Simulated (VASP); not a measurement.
# Li2CaSc2 (P4/mmm) in VASP: single point with PBE

Aim: the single point of Li2CaSc2 with PBE.

Everything below comes from runs of VASP 6.6.1. Logs are shortened: lines on timing, memory, paths and dates and some standing lists are left out, and cuts for length are marked.

**1. The cell of the first run**

Symmetry: P4/mmm, No. 123, tetragonal system. Conventional cell: a = 3.376 Å, b = 3.376 Å, c = 11.083 Å, α = 90.00°, β = 90.00°, γ = 90.00°. Li (site symmetry 4/mmm) has 4 Li at 2.39 Å within 3.2 Å. Within 3.2 Å of Li (site symmetry 4/mmm) lie 4 Li at 2.39 Å and 2 Sc at 2.78 Å. Ca (site symmetry 4/mmm) has 4 Ca at 3.38 Å and 8 Sc at 3.65 Å within 4.4 Å. Within 3.7 Å of Sc (site symmetry 4mm) lie 5 Li at 2.78 to 3.66 Å and 4 Sc at 3.38 Å and 4 Ca at 3.65 Å.

The cell was generated, and may not be a known phase.

**2. Single point, PBE**

INCAR reads:

```
SYSTEM = Li2CaSc2
  PREC = Accurate
  ENCUT = 1000
  EDIFF = 1E-6
  ISMEAR = 0
  SIGMA = 0.1
  LREAL = .False.
  LASPH = .True.
  NELM = 300
  ALGO = All
  ISIF = 2
  LWAVE = .False.
  LCHARG = .False.
  GGA = PE
  NBANDS = 27
  GGA_COMPAT = .False.
  ISEARCH = 1
  KPAR = 4
```

KPOINTS reads:

```
Automatic mesh
0
Gamma
  4 4 4
  0 0 0
```

POSCAR reads:

```
Li2CaSc2
1.0
    3.3755407442      0.0000000000      0.0000000000
    0.0000000000      3.3755407442      0.0000000000
    0.0000000000      0.0000000000     11.0829299793
Li Ca Sc
2 1 2
Direct
    0.5000000000      0.5000000000      0.0000000000
    0.0000000000      0.0000000000      0.0000000000
    0.5000000000      0.5000000000      0.5000000000
    0.0000000000      0.0000000000      0.2508889677
    0.0000000000      0.0000000000      0.7491110323
```

Potentials or basis: VASP PAW PBE potentials, release 64 (Li_sv, Ca_sv, Sc_sv).

The run is started by

```console
cat potpaw_PBE.64/Li_sv/POTCAR potpaw_PBE.64/Ca_sv/POTCAR potpaw_PBE.64/Sc_sv/POTCAR > POTCAR
mpirun -np 4 vasp_std > vasp.out
```

OUTCAR:

```text
SYSTEM = Li2CaSc2
   PREC = Accurate
   ENCUT = 1000
   EDIFF = 1E-6
   ISMEAR = 0
   LREAL = .False.
   LASPH = .True.
   NELM = 300
   ISIF = 2
   GGA = PE

 ion  position               nearest neighbor table
   1  0.500  0.500  0.000-   2 2.39   2 2.39   2 2.39   2 2.39
   2  0.000  0.000  0.000-   1 2.39   1 2.39   1 2.39   1 2.39   5 2.78   4 2.78
   3  0.500  0.500  0.500-
   4  0.000  0.000  0.251-   2 2.78
   5  0.000  0.000  0.749-   2 2.78

  LATTYP: Found a simple tetragonal cell.
 ALAT       =     3.3755407442
 C/A-ratio  =     3.2833050522

  Lattice vectors:

 A1 = (   3.3755407442,   0.0000000000,   0.0000000000)
 A2 = (   0.0000000000,   3.3755407442,   0.0000000000)
 A3 = (   0.0000000000,   0.0000000000,  11.0829299793)

Analysis of symmetry for initial positions (statically):
=====================================================================
 Subroutine PRICEL returns:
 Original cell was already a primitive cell.

 Routine SETGRP: Setting up the symmetry group for a
 simple tetragonal supercell.

 Subroutine GETGRP returns: Found 16 space group operations
 (whereof 16 operations were pure point group operations)
 out of a pool of 16 trial point group operations.

The static configuration has the point symmetry D_4h.

Analysis of symmetry for dynamics (positions and initial velocities):
=====================================================================
 Subroutine PRICEL returns:
 Original cell was already a primitive cell.

 Routine SETGRP: Setting up the symmetry group for a
 simple tetragonal supercell.

 Subroutine GETGRP returns: Found 16 space group operations
 (whereof 16 operations were pure point group operations)
 out of a pool of 16 trial point group operations.

The dynamic configuration has the point symmetry D_4h.

 Subroutine INISYM returns: Found 16 space group operations
 (whereof 16 operations are pure point group operations),
 and found     1 'primitive' translations

----------------------------------------------------------------------------------------

                                     Primitive cell

  volume of cell :     126.2820

  direct lattice vectors                    reciprocal lattice vectors
     3.375540744  0.000000000  0.000000000     0.296248831  0.000000000  0.000000000
     0.000000000  3.375540744  0.000000000     0.000000000  0.296248831  0.000000000
     0.000000000  0.000000000 11.082929979     0.000000000  0.000000000  0.090228848

  length of vectors
     3.375540744  3.375540744 11.082929979     0.296248831  0.296248831  0.090228848

  position of ions in fractional coordinates (direct lattice)
     0.500000000  0.500000000  0.000000000
     0.000000000  0.000000000  0.000000000
     0.500000000  0.500000000  0.500000000
     0.000000000  0.000000000  0.250888968
     0.000000000  0.000000000  0.749111032

  ion indices of the primitive-cell ions
   primitive index   ion index
                 1           1
                 2           2
                 3           3
                 4           4
                 5           5

----------------------------------------------------------------------------------------

 KPOINTS: Automatic mesh

Automatic generation of k-mesh.
 Grid dimensions read from file:
 generate k-points for:    4    4    4

 Generating k-lattice:

  Cartesian coordinates                     Fractional coordinates (reciprocal lattice)
     0.074062208  0.000000000  0.000000000     0.250000000  0.000000000  0.000000000
     0.000000000  0.074062208  0.000000000     0.000000000  0.250000000  0.000000000
     0.000000000  0.000000000  0.022557212     0.000000000  0.000000000  0.250000000

  Length of vectors
     0.074062208  0.074062208  0.022557212

  Shift w.r.t. Gamma in fractional coordinates (k-lattice)
     0.000000000  0.000000000  0.000000000

 Subroutine IBZKPT returns following result:
 ===========================================

 Found     18 irreducible k-points:

 Following reciprocal coordinates:
            Coordinates               Weight
  0.000000  0.000000  0.000000      1.000000
  0.250000  0.000000  0.000000      4.000000
  0.500000  0.000000  0.000000      2.000000
  0.250000  0.250000  0.000000      4.000000
  0.500000  0.250000  0.000000      4.000000
  0.500000  0.500000  0.000000      1.000000
[... 10 lines left out ...]
  0.500000  0.250000  0.500000      4.000000
  0.500000  0.500000  0.500000      1.000000
   k-points           NKPTS =     18   k-points in BZ     NKDIM =     18   number of bands    NBANDS=     27
   number of dos      NEDOS =    301   number of ions     NIONS =      5
   total plane-waves  NPLWV = 155520
   dimension x,y,z NGX =    36 NGY =   36 NGZ =  120
   dimension x,y,z NGXF=    72 NGYF=   72 NGZF=  240
   ions per type =               2   1   2
   NGX,Y,Z   is equivalent  to a cutoff of  17.73, 17.73, 18.00 a.u.
   NGXF,Y,Z  is equivalent  to a cutoff of  35.46, 35.46, 36.00 a.u.
 SYSTEM =  Li2CaSc2
   PREC   = accura    normal or accurate (medium, high low for compatibility)
   ISTART =      0    job   : 0-new  1-cont  2-samecut
   ICHARG =      2    charge: 1-file 2-atom 10-const
   ISPIN  =      1    spin polarized calculation?
   LNONCOLLINEAR =      F non collinear calculations
   LSORBIT =      F    spin-orbit coupling
   LASPH  =      T    aspherical Exc in radial PAW
   ENCUT  = 1000.0 eV  73.50 Ry    8.57 a.u.   8.70  8.70 28.58*2*pi/ulx,y,z
   NELM   =    300;   NELMIN=  2; NELMDL= -5     # of ELM steps
   EDIFF  = 0.1E-05   stopping-criterion for ELM
   LREAL  =      F    real-space projection
   EDIFFG = 0.1E-04   stopping-criterion for IOM
   NSW    =      0    number of steps for IOM
   IBRION =     -1    ionic relax: 0-MD 1-quasi-New 2-CG
   NFREE  =      0    steps in history (QN), initial steepest desc. (CG)
   ISIF   =      2    stress and relaxation
   ISYM   =      2    0-nonsym 1-usesym 2-fastsym
   POTIM  = 0.5000    time-step for ionic-motion
   TEBEG  =    0.0;   TEEND  =   0.0 temperature during run
   PSTRESS=    0.0 pullay stress
   NELECT =      38.0000    total number of electrons
   NUPDOWN=      -1.0000    fix difference up-down
   EMIN   =  10.00;   EMAX   =-10.00  energy-range for DOS
   EFERMI =   0.00;   METHOD = LEGACY
   ISMEAR =     0;   SIGMA  =   0.10  broadening in eV -4-tet -1-fermi 0-gaus
   EFERMI_NEDOS =   21; number of points for ismear=-14 and -15
   IALGO  =     58    algorithm
   IMIX   =      4    mixing-type and parameters
     AMIX     =   0.40;   BMIX     =  1.00
     AMIX_MAG =   1.60;   BMIX_MAG =  1.00
  volume/ion in A,a.u.               =      25.26       170.44
  Fermi-wavevector in a.u.,A,eV,Ry     =   1.097039  2.073104 16.374552  1.203496
  Thomas-Fermi vector in A             =   2.233392
   LORBIT       =      0    0 simple, 1 ext, 2 COOP (PROOUT), +10 PAW based schemes
   GGA     = PE    functional components
   LHFCALC =     F    Hartree Fock is set to
   AEXX    =    0.0000 exact exchange contribution
   IVDW    =     0    specifies the selected vdW correction
   LEPSILON=     F    determine dielectric tensor
   LRPA    =     F    only Hartree local field effects (RPA)
 non-spin polarized calculation
 Gauss-broadening in eV      SIGMA  =   0.10
  energy-cutoff  :     1000.00
  volume of cell :      126.28
 maximum number of plane-waves:      9129
 NGX is ok and might be reduce to    36

 number of electron      38.0000005 magnetization

 Free energy of the ion-electron system (eV)
  ---------------------------------------------------
  ext. energy  EPLUGINS =         0.00000000
  ---------------------------------------------------
  free energy    TOTEN  =       -16.39400397 eV

  energy without entropy =      -16.33533694  energy(sigma->0) =      -16.36467045

 E-fermi :   2.2450     XC(G=0):  -8.5537

 val. band max:        2.2365945638   @ k =   0.0000   0.0000   0.5000
 cond. band min:       2.2510581062   @ k =   0.5000   0.0000   0.5000
 fundamental gap:      0.0144635424
 Fermi energy:         2.2449795646

 k-point     1 :       0.0000    0.0000    0.0000
  band No.  band energies     occupation
      1     -47.9980      2.00000
      2     -47.9980      2.00000
      3     -44.0910      2.00000
      4     -43.6690      2.00000
      5     -38.7798      2.00000
      6     -26.5866      2.00000
[... 19 lines left out ...]
     26       4.1472      0.00000
     27       4.6416      0.00000

 k-point     2 :       0.2500    0.0000    0.0000
  band No.  band energies     occupation
      1     -47.9919      2.00000
      2     -47.9918      2.00000
      3     -44.0832      2.00000
      4     -43.6749      2.00000
      5     -38.7646      2.00000
      6     -26.6005      2.00000
[... 19 lines left out ...]
     26       4.3078      0.00000
     27       4.4190      0.00000

 k-point     3 :       0.5000    0.0000    0.0000
  band No.  band energies     occupation
      1     -47.9857      2.00000
      2     -47.9857      2.00000
      3     -44.0753      2.00000
      4     -43.6811      2.00000
      5     -38.7493      2.00000
      6     -26.6707      2.00000
[... 19 lines left out ...]
     26       4.1229      0.00000
     27       4.2709      0.00000

 k-point     4 :       0.2500    0.2500    0.0000
  band No.  band energies     occupation
      1     -47.9858      2.00000
      2     -47.9857      2.00000
      3     -44.0787      2.00000
      4     -43.6774      2.00000
      5     -38.7496      2.00000
      6     -26.5948      2.00000
[... 19 lines left out ...]
     26       3.7990      0.00000
     27       3.8614      0.00000

 k-point     5 :       0.5000    0.2500    0.0000
  band No.  band energies     occupation
      1     -47.9797      2.00000
      2     -47.9796      2.00000
      3     -44.0742      2.00000
      4     -43.6800      2.00000
      5     -38.7346      2.00000
      6     -26.6625      2.00000
[... 19 lines left out ...]
     26       4.1240      0.00000
     27       5.0124      0.00000

 k-point     6 :       0.5000    0.5000    0.0000
  band No.  band energies     occupation
      1     -47.9736      2.00000
      2     -47.9736      2.00000
      3     -44.0731      2.00000
      4     -43.6789      2.00000
      5     -38.7198      2.00000
      6     -26.6543      2.00000
[... 264 lines left out ...]
      1     -47.9857      2.00000
      2     -47.9857      2.00000
      3     -44.0753      2.00000
      4     -43.6811      2.00000
      5     -38.7493      2.00000
      6     -26.6708      2.00000
[... 19 lines left out ...]
     26       4.1032      0.00000
     27       4.2354      0.00000

 k-point    16 :       0.2500    0.2500    0.5000
  band No.  band energies     occupation
      1     -47.9858      2.00000
      2     -47.9857      2.00000
      3     -44.0787      2.00000
      4     -43.6774      2.00000
      5     -38.7496      2.00000
      6     -26.5948      2.00000
[... 19 lines left out ...]
     26       3.8292      0.00000
     27       4.1332      0.00000

 k-point    17 :       0.5000    0.2500    0.5000
  band No.  band energies     occupation
      1     -47.9797      2.00000
      2     -47.9796      2.00000
      3     -44.0742      2.00000
      4     -43.6800      2.00000
      5     -38.7346      2.00000
      6     -26.6625      2.00000
[... 19 lines left out ...]
     26       4.0730      0.00000
     27       4.1749      0.00000

 k-point    18 :       0.5000    0.5000    0.5000
  band No.  band energies     occupation
      1     -47.9736      2.00000
      2     -47.9736      2.00000
      3     -44.0731      2.00000
      4     -43.6789      2.00000
      5     -38.7198      2.00000
      6     -26.6543      2.00000
[... 19 lines left out ...]
     26       4.9374      0.00000
     27       4.9377      0.00000

------------------------ aborting loop because EDIFF is reached ----------------------------------------

  FORCE on cell =-STRESS in cart. coord.  units (eV):
  Direction    XX          YY          ZZ          XY          YZ          ZX
  --------------------------------------------------------------------------------------
  -------------------------------------------------------------------------------------
  Total        0.0345509      0.0345509      0.0592512      0.0000000      0.0000000     -0.0000000
  in kB        0.4383582      0.4383582      0.7517381      0.0000000      0.0000000     -0.0000000
  external PRESSURE =       0.5428181 kB  Pullay stress =       0.0000000 kB

 VOLUME and BASIS-vectors are now :
 -----------------------------------------------------------------------------
  energy-cutoff  :     1000.00
  volume of cell :      126.28
      direct lattice vectors                 reciprocal lattice vectors
     3.375540744  0.000000000  0.000000000     0.296248831  0.000000000  0.000000000
     0.000000000  3.375540744  0.000000000     0.000000000  0.296248831  0.000000000
     0.000000000  0.000000000 11.082929979     0.000000000  0.000000000  0.090228848

 POSITION                                       TOTAL-FORCE (eV/Angst)
 -----------------------------------------------------------------------------------
      1.68777      1.68777      0.00000         0.000000      0.000000      0.000000
      0.00000      0.00000      0.00000         0.000000      0.000000      0.000000
      1.68777      1.68777      5.54146         0.000000      0.000000      0.000000
      0.00000      0.00000      2.78058         0.000000     -0.000000     -0.002468
      0.00000      0.00000      8.30235         0.000000     -0.000000      0.002468
 -----------------------------------------------------------------------------------
    total drift:                                0.000000      0.000000      0.000000

  FREE ENERGIE OF THE ION-ELECTRON SYSTEM (eV)
  ---------------------------------------------------
  free  energy   TOTEN  =       -16.3940039711 eV

  energy  without entropy=      -16.3353409915  energy(sigma->0) =      -16.36467248
```

Run time: 2.2 min. Hardware: 4 MPI ranks of Intel Xeon Platinum 8488C (Sapphire Rapids), shared host; peak memory 0.63 GiB.

What came out:

```yaml
Free_energy: -16.3940 eV
Pressure: 0.1 GPa
Band_gap_on_the_k_mesh: zero (bands 19 and 20 overlap by 0.39 eV)
```

Forces in eV/Å, atoms in the order of the input:
```
Li   0.000  0.000  0.000
Li   0.000  0.000  0.000
Ca   0.000  0.000  0.000
Sc   0.000  0.000 -0.002
Sc   0.000  0.000  0.002
```

Caveat: the k points lie up to 0.47 Å⁻¹ apart.
